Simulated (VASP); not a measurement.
Here is a VASP 6.6.1 calculation.

Contents of INCAR:

```
SYSTEM = SnO2
  PREC = Accurate
  ENCUT = 520
  EDIFF = 1E-6
  ISMEAR = 0
  SIGMA = 0.05
  LREAL = .False.
  LASPH = .True.
  NELM = 60
  ALGO = Normal
  ISIF = 2
  LWAVE = .False.
  LCHARG = .False.
  GGA = PE
  NBANDS = 35
```

File KPOINTS:

```
Automatic mesh
0
Gamma
  6 6 8
  0 0 0
```

POSCAR

```
SnO2
1.0
    4.8277049966      0.0000000000      0.1267272562
    0.0000000000      4.8277049966      0.0000000000
    0.0849972622      0.0000000000      3.2379909407
Sn O
2 4
Direct
    0.0000000000      0.0000000000      0.0000000000
    0.5000000000      0.5000000000      0.5000000000
    0.3066050867      0.3066050867      0.0000000000
    0.1933949133      0.8066050867      0.5000000000
    0.6933949133      0.6933949133      0.0000000000
    0.8066050867      0.1933949133      0.5000000000
```

Potentials or basis: VASP PAW PBE potentials, release 64 (Sn_d, O).

Command:

```console
$ cat potpaw_PBE.64/Sn_d/POTCAR potpaw_PBE.64/O/POTCAR > POTCAR
$ mpirun -np 1 vasp_std > vasp.out
```

Task: What does it give for the band gap on the k mesh?

Result: 0.68 eV.

Task: What does it give for the pressure?

Result: 1.1 GPa.

Task: Estimate the largest force.

Result: 0.241 eV/Å.

Stress tensor (GPa, compression positive):
```
 1.02  0.00 -5.23
 0.00  0.90  0.00
-5.23  0.00  1.42
```

Caveat: the cell differs from its parent crystal (strain +0.0525 x Voigt [0, 0, 0, 0, 1, 0]); semilocal functionals underestimate gaps, and a narrow one can read as zero; spin-orbit coupling is left out, which moves the levels of the heavy elements.

The PBE single point behind this (6 atoms in its input) took 5.3 min on one MPI rank of Intel Xeon 8259CL. The host was shared, so the time is rough.
